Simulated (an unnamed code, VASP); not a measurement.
# TiAl3 in VASP and in the unnamed code

```
CELL_PARAMETERS angstrom
2.81167 -0.01966 -0.01866
-0.03241 4.64216 -0.01009
-0.03220 -0.01056 4.93494
ATOMIC_POSITIONS crystal
Ti 0.97326 0.48855 0.17604
Al 0.50336 0.52369 0.67454
Al 0.47355 0.04187 0.30828
Al 0.00481 0.99692 0.84632
```

Change from the starting cell: ecut displaced: 600 eV.

Alike in both runs: task single point; functional r2SCAN; k mesh 10 × 6 × 6; occupations gaussian, width 0.1 eV; no spin polarisation.

|  | VASP | unnamed code |
| --- | --- | --- |
| version | VASP 6.6.1 | unnamed code |
| potentials or method | VASP PAW PBE potentials, release 64 (Ti_sv, Al) | scalar-relativistic, plane waves, PAW |
| plane-wave cutoff (eV) | 520 | 600 |
| valence electrons in the cell | 21 | 21 |

|  | VASP | unnamed code | unnamed code less VASP |
| --- | --- | --- | --- |
| gap on the k mesh at the Fermi level (eV) | none | none | - |
| pressure (GPa) | 1.3 | 1.4 | +0.09 |
| traceless stress, the component that is largest in VASP (GPa) | 2.74 | 2.72 | -0.018 |
| rms of the force components (eV/Å) | 0.835 | 0.830 | -0.0050 |

VASP's potentials were made for PBE, not for r2SCAN. Atom by atom the forces differ by 0.006 eV/Å (rms over components). A gap of «none» marks a metal or a gap that the smearing closes.

Cost of the runs:

|  | VASP | unnamed code |
| --- | --- | --- |
| wall time | not given | 67 s |
| run on | 1 core | 1 thread |
| processor | AMD EPYC 7R13 | Intel Xeon at 2.5 GHz (Skylake/Cascade Lake) |
| launch command | `mpirun -np 1 vasp_std > vasp.out` | `dft run input.yaml --threads 1 --pin off --max-ram 2560MiB --backend cpu --events-out ev --progress --plain --runs-dir out` |

Each time is that of a single run on a host shared with other jobs, which can slow it. A time includes anything else that the run computed. The unnamed code was a development build.
